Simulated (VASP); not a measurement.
# Ta4C3 (P4mm) in VASP: single point with r2SCAN

Aim: the single point of Ta4C3 with r2SCAN.

All numbers are computed with VASP 6.6.1; they aren't measurements. Logs are shortened: lines on timing, memory, paths and dates and some standing lists are left out, and cuts for length are marked.

## Step 1: The cell of the first run

Symmetry: P4mm, No. 99, tetragonal system. The conventional cell has a = 4.425 Å, b = 4.425 Å, c = 4.425 Å, α = 90.00°, β = 90.00°, γ = 90.00°. Ta (site symmetry 2mm) has 4 C at 2.10 to 2.32 Å within 2.8 Å. Within 2.9 Å of Ta (site symmetry 4mm) lie 4 C at 2.22 Å. Ta (site symmetry 4mm) has 6 C at 2.10 to 2.32 Å within 2.8 Å. C (site symmetry 2mm) has 6 Ta at 2.10 to 2.32 Å within 2.8 Å. C (site symmetry 4mm) has 6 Ta at 2.10 to 2.32 Å within 2.8 Å.

## Step 2: Single point, r2SCAN

Input file POSCAR:

```
Ta4C3
1.0
    4.4247933841      0.0000000000      0.0000000000
    0.0000000000      4.4247933841      0.0000000000
    0.0000000000      0.0000000000      4.4247933841
Ta C
4 3
Direct
    0.0000000000      0.5000000000      0.5000000000
    0.5000000000      0.0000000000      0.5000000000
    0.5000000000      0.5000000000      0.0000000000
    0.0000000000      0.0000000000      0.0000000000
    0.5000000000      0.0000000000     -0.0254249160
    0.0000000000      0.5000000000     -0.0254249160
    0.0000000000      0.0000000000      0.4745750840
```

Input file INCAR.step1:

```
SYSTEM = Ta4C3
PREC     = Accurate       ! precision mode
ENCUT    = 520            ! plane-wave cutoff, eV
ISMEAR   = 0              ! smearing method
SIGMA    = 0.15           ! smearing width, eV
LREAL    = .False.        ! projectors in reciprocal space
LASPH    = .True.         ! aspherical terms in the spheres
NELM     = 100            ! most SCF steps
NBANDS   = 37             ! bands
GGA      = PE             ! functional
ALGO     = Normal         ! electronic algorithm
EDIFF    = 1E-4           ! SCF threshold, eV
LWAVE    = .True.         ! write WAVECAR
LCHARG   = .False.        ! write CHGCAR
```

Input file INCAR.step2:

```
SYSTEM = Ta4C3
PREC     = Accurate       ! precision mode
ENCUT    = 520            ! plane-wave cutoff, eV
EDIFF    = 1E-7           ! SCF threshold, eV
ISMEAR   = 0              ! smearing method
SIGMA    = 0.15           ! smearing width, eV
LREAL    = .False.        ! projectors in reciprocal space
LASPH    = .True.         ! aspherical terms in the spheres
NELM     = 100            ! most SCF steps
ALGO     = Normal         ! electronic algorithm
ISIF     = 2              ! what is computed and relaxed
LWAVE    = .False.        ! write WAVECAR
LCHARG   = .False.        ! write CHGCAR
METAGGA  = R2SCAN         ! meta-GGA
LMIXTAU  = .True.       
NBANDS   = 37             ! bands
ISTART   = 1
```

Input file KPOINTS:

```
Automatic mesh
0
Gamma
  10 10 10
  0 0 0
```

Potentials or basis: VASP PAW PBE potentials, release 64 (Ta_pv, C).

Run with:

```sh
$ cat potpaw_PBE.64/Ta_pv/POTCAR potpaw_PBE.64/C/POTCAR > POTCAR
$ cp INCAR.step1 INCAR
$ mpirun -np 1 vasp_std > vasp.out
$ cp INCAR.step2 INCAR
$ mpirun -np 1 vasp_std > vasp.out
```

OUTCAR:

```text
SYSTEM = Ta4C3
   PREC = Accurate
   ENCUT = 520
   EDIFF = 1E-7
   ISMEAR = 0
   LREAL = .False.
   LASPH = .True.
   NELM = 100
   ISIF = 2
   METAGGA = R2SCAN
   ISTART = 1

 ion  position               nearest neighbor table
   1  0.000  0.500  0.500-   6 2.10   7 2.22   7 2.22   6 2.32   3 3.13   3 3.13   4 3.13   4 3.13
                             2 3.13   4 3.13   2 3.13   4 3.13   2 3.13   3 3.13   3 3.13   2 3.13
   2  0.500  0.000  0.500-   5 2.10   7 2.22   7 2.22   5 2.32   3 3.13   3 3.13   4 3.13   4 3.13
                             1 3.13   3 3.13   3 3.13   1 3.13   4 3.13   1 3.13   4 3.13   1 3.13
   3  0.500  0.500  0.000-   5 2.22   6 2.22   5 2.22   6 2.22   2 3.13   1 3.13   2 3.13   2 3.13
                             4 3.13   4 3.13   2 3.13   1 3.13   4 3.13   1 3.13   1 3.13   4 3.13
   4  0.000  0.000  0.000-   7 2.10   6 2.22   5 2.22   6 2.22   5 2.22   7 2.32   1 3.13   2 3.13
                             1 3.13   1 3.13   3 3.13   2 3.13   1 3.13   2 3.13   3 3.13   3 3.13
   5  0.500  0.000  0.975-   2 2.10   3 2.22   4 2.22   3 2.22   4 2.22   2 2.32
   6  0.000  0.500  0.975-   1 2.10   3 2.22   4 2.22   4 2.22   3 2.22   1 2.32
   7  0.000  0.000  0.475-   4 2.10   2 2.22   1 2.22   1 2.22   2 2.22   4 2.32

  LATTYP: Found a simple cubic cell.
 ALAT       =     4.4247933841

  Lattice vectors:

 A1 = (   4.4247933841,   0.0000000000,   0.0000000000)
 A2 = (   0.0000000000,   4.4247933841,   0.0000000000)
 A3 = (   0.0000000000,   0.0000000000,   4.4247933841)

Analysis of symmetry for initial positions (statically):
=====================================================================
 Subroutine PRICEL returns:
 Original cell was already a primitive cell.

 Routine SETGRP: Setting up the symmetry group for a
 simple cubic supercell.

 Subroutine GETGRP returns: Found  8 space group operations
 (whereof  8 operations were pure point group operations)
 out of a pool of 48 trial point group operations.

The static configuration has the point symmetry C_4v.

Analysis of symmetry for dynamics (positions and initial velocities):
=====================================================================
 Subroutine PRICEL returns:
 Original cell was already a primitive cell.

 Routine SETGRP: Setting up the symmetry group for a
 simple cubic supercell.

 Subroutine GETGRP returns: Found  8 space group operations
 (whereof  8 operations were pure point group operations)
 out of a pool of 48 trial point group operations.

The dynamic configuration has the point symmetry C_4v.
[... 108 lines left out ...]
   NELM   =    100;   NELMIN=  2; NELMDL=  0     # of ELM steps
   EDIFF  = 0.1E-06   stopping-criterion for ELM
   LREAL  =      F    real-space projection
   EDIFFG = 0.1E-05   stopping-criterion for IOM
   NSW    =      0    number of steps for IOM
   IBRION =     -1    ionic relax: 0-MD 1-quasi-New 2-CG
   NFREE  =      0    steps in history (QN), initial steepest desc. (CG)
   ISIF   =      2    stress and relaxation
   ISYM   =      2    0-nonsym 1-usesym 2-fastsym
   POTIM  = 0.5000    time-step for ionic-motion
   TEBEG  =    0.0;   TEEND  =   0.0 temperature during run
   PSTRESS=    0.0 pullay stress
   NELECT =      56.0000    total number of electrons
   NUPDOWN=      -1.0000    fix difference up-down
   EMIN   =  10.00;   EMAX   =-10.00  energy-range for DOS
   EFERMI =   0.00;   METHOD = LEGACY
   ISMEAR =     0;   SIGMA  =   0.15  broadening in eV -4-tet -1-fermi 0-gaus
   EFERMI_NEDOS =   21; number of points for ismear=-14 and -15
   IALGO  =     38    algorithm
   IMIX   =      4    mixing-type and parameters
     AMIX     =   0.40;   BMIX     =  1.00
     AMIX_MAG =   1.60;   BMIX_MAG =  1.00
  volume/ion in A,a.u.               =      12.38        83.52
  Fermi-wavevector in a.u.,A,eV,Ry     =   1.415504  2.674915 27.261344  2.003652
  Thomas-Fermi vector in A             =   2.536936
   LORBIT       =      0    0 simple, 1 ext, 2 COOP (PROOUT), +10 PAW based schemes
   METAGGA = R2SCAN    functional components
   LHFCALC =     F    Hartree Fock is set to
   AEXX    =    0.0000 exact exchange contribution
   IVDW    =     0    specifies the selected vdW correction
   LEPSILON=     F    determine dielectric tensor
   LRPA    =     F    only Hartree local field effects (RPA)
 non-spin polarized calculation
 Gauss-broadening in eV      SIGMA  =   0.15
  energy-cutoff  :      520.00
  volume of cell :       86.63
 maximum number of plane-waves:      2360
 NGX is ok and might be reduce to    36

 number of electron      56.0000014 magnetization

 Free energy of the ion-electron system (eV)
  ---------------------------------------------------
  ext. energy  EPLUGINS =         0.00000000
  ---------------------------------------------------
  free energy    TOTEN  =      -227.55913943 eV

  energy without entropy =     -227.52149261  energy(sigma->0) =     -227.54031602

 E-fermi :   7.2071     XC(G=0): -13.9895

 val. band max:        7.2000527962   @ k =   0.1000   0.5000   0.2000
 cond. band min:       7.2090804421   @ k =   0.2000   0.1000   0.5000
 fundamental gap:      0.0090276459
 Fermi energy:         7.2071014983

 k-point     1 :       0.0000    0.0000    0.0000
  band No.  band energies     occupation
      1     -29.4961      2.00000
      2     -29.4741      2.00000
      3     -29.4741      2.00000
      4     -28.7813      2.00000
      5     -28.7703      2.00000
      6     -28.7703      2.00000
[... 949 lines left out ...]
     36      10.8417      0.00000
     37      11.4563      0.00000

 [... further k-points ...]
[... 5 lines left out ...]
  --------------------------------------------------------------------------------------
  -------------------------------------------------------------------------------------
  Total        0.5021063      0.5021063      3.2185701      0.0000000      0.0000000      0.0000000
  in kB        9.2859698      9.2859698     59.5243363      0.0000000      0.0000000      0.0000000
  external PRESSURE =      26.0320919 kB  Pullay stress =       0.0000000 kB

 VOLUME and BASIS-vectors are now :
 -----------------------------------------------------------------------------
  energy-cutoff  :      520.00
  volume of cell :       86.63
      direct lattice vectors                 reciprocal lattice vectors
     4.424793384  0.000000000  0.000000000     0.225999253  0.000000000  0.000000000
     0.000000000  4.424793384  0.000000000     0.000000000  0.225999253  0.000000000
     0.000000000  0.000000000  4.424793384     0.000000000  0.000000000  0.225999253

 POSITION                                       TOTAL-FORCE (eV/Angst)
 -----------------------------------------------------------------------------------
      0.00000      2.21240      2.21240         0.000000      0.000000     -1.523578
      2.21240      0.00000      2.21240         0.000000      0.000000     -1.523578
      2.21240      2.21240      0.00000         0.000000     -0.000000     -0.331544
      0.00000      0.00000      0.00000         0.000000      0.000000     -1.060155
      2.21240      0.00000      4.31229         0.000000      0.000000      1.392883
      0.00000      2.21240      4.31229         0.000000      0.000000      1.392883
      0.00000      0.00000      2.09990        -0.000000      0.000000      1.653090
 -----------------------------------------------------------------------------------
    total drift:                                0.000000      0.000000     -0.003646

  FREE ENERGIE OF THE ION-ELECTRON SYSTEM (eV)
  ---------------------------------------------------
  free  energy   TOTEN  =      -227.5591394270 eV

  energy  without entropy=     -227.5214926140  energy(sigma->0) =     -227.54031602
```

It took 15 min on 1 thread of AMD EPYC 9R45 (Zen 5), shared host; peak memory 0.4 GiB.

Results:

| Quantity | Value |
| --- | --- |
| Free energy | -227.5591 eV |
| Pressure | 2.6 GPa |
| Largest force | 1.653 eV/Å |
| Band gap on the k mesh | zero (bands 28 and 29 overlap by 1.01 eV) |

Forces on the atoms (eV/Å):
```
Ta   0.000  0.000 -1.524
Ta   0.000  0.000 -1.524
Ta   0.000  0.000 -0.332
Ta   0.000  0.000 -1.060
C    0.000  0.000  1.393
C    0.000  0.000  1.393
C    0.000  0.000  1.653
```

Caveat: the cell differs from its parent crystal (all C atoms moved +0.113 Å, as atom 5 towards its neighbour atom 2 (Ta) at 2.212 Å); the stress differs along the axes, from 1 to 6 GPa; the PAW data sets were made with another functional, which shifts forces and pressure a little; spin-orbit coupling is left out, which moves the levels of the heavy elements.
